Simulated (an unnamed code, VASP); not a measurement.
## CsSnBr3: VASP beside the unnamed code

```
Cs Sn Br
1.0
     5.89529    0.00000    0.00000
     0.00000    5.89529    0.00000
     0.00000    0.00000    5.89529
Cs Sn Br
1 1 3
Direct
  0.00000 0.00000 0.00000
  0.50000 0.50000 0.50000
  0.50000 0.00000 0.50000
  0.50000 0.50000 0.00000
  0.00000 0.50000 0.50000
```

Alike in both runs: task single point; functional PBEsol; k mesh 6 × 6 × 6; occupations gaussian, width 0.02 eV; no spin polarisation.

|  | VASP | unnamed code |
| --- | --- | --- |
| version | VASP 6.6.1 | unnamed code |
| potentials or method | VASP PAW PBE potentials, release 64 (Cs_sv, Sn_d, Br) | scalar-relativistic, plane waves, PAW |
| plane-wave cutoff (eV) | 500 | 420 |
| valence electrons in the cell | 44 | 44 |

|  | VASP | unnamed code | unnamed code less VASP |
| --- | --- | --- | --- |
| gap on the k mesh at the Fermi level (eV) | 0.57 | 0.57 | +0.004 |
| least direct gap on the mesh (eV) | 0.57 | 0.57 | +0.004 |
| pressure (GPa) | -1.3 | -1.3 | 0.00 |

VASP's potentials were made for PBE, not for PBEsol. With one functional, cell and mesh, what is left measures potentials, basis and numerics.

Neither program's run includes spin-orbit coupling.

Time and hardware:

|  | VASP | unnamed code |
| --- | --- | --- |
| wall time | not given | 25 s |
| run on | 1 core | 1 thread |
| processor | Intel Xeon Platinum 8488C (Sapphire Rapids) | AMD EPYC 9R45 (Zen 5) |
| launch command | `mpirun -np 1 vasp_std > vasp.out` | `dft run input.yaml --threads 1 --pin off --max-ram 2560MiB --backend cpu --events-out ev --progress --plain --runs-dir out` |

Each run was timed once on a shared host, so it is rough. A time includes anything else that the run computed. The unnamed code was a development build.
